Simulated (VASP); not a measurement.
Runs of VASP 6.6.1 on LaTi. The structure is that of space group Pm-3m (No. 221), or close to it. The cells are those of the table. 

```tsv
task	spin	cell	k mesh	gap on the mesh (eV)	pressure (GPa)	moment (μB)	relaxed volume (Å³/atom)
single point	off	a = 3.604 Å, 2 atoms	5 × 5 × 5	none	-0.1	-	-
single point	collinear, zero start	a = 3.604 Å, 2 atoms	5 × 5 × 5	none	-0.1	0.00	-
relaxation of cell and atoms	collinear, zero start	relaxed from a = 3.921 Å, 2 atoms	5 × 5 × 5	none	0.1	0.00	23.36
relaxation of cell and atoms	off	relaxed from a = 3.921 Å, 2 atoms	5 × 5 × 5	none	-0.1	-	23.41
single point	off	a = 3.921 Å, 2 atoms	9 × 9 × 9	none	(a)	-	-
```

Alike in all rows: level LDA; potentials or basis VASP PAW LDA potentials, release 64 (Ti_sv, La); cutoff (eV) 500; smearing fermi-dirac 0.1 eV.

Problem. Estimate the missing entries.

Solution. (a) -9.6.

Caveats: spin-orbit coupling is left out, which moves the levels of the heavy elements; no moment was typed at the start, so none could form (at least some runs); the volume moved by over 15 % at a fixed basis, so the end points are rough (at least some runs); the cell stands under tension (at least some runs).

A k mesh can miss the band edges, and the runs leave out spin-orbit coupling on La.

A gap of «none» marks levels without a gap at the run's occupations.

Wall-clock times with 2 atoms in the input: LDA single point (3 runs), 11 to 87 s each; LDA cell relaxation (2 runs), 1.8 to 3.3 min each. They ran on one MPI rank of various AMD EPYC and Intel Xeon processors. Launch command: `mpirun -np 1 vasp_std > vasp.out`. The times give a sense of scale, and aren't a controlled comparison. The hosts were shared, so the times are rough.
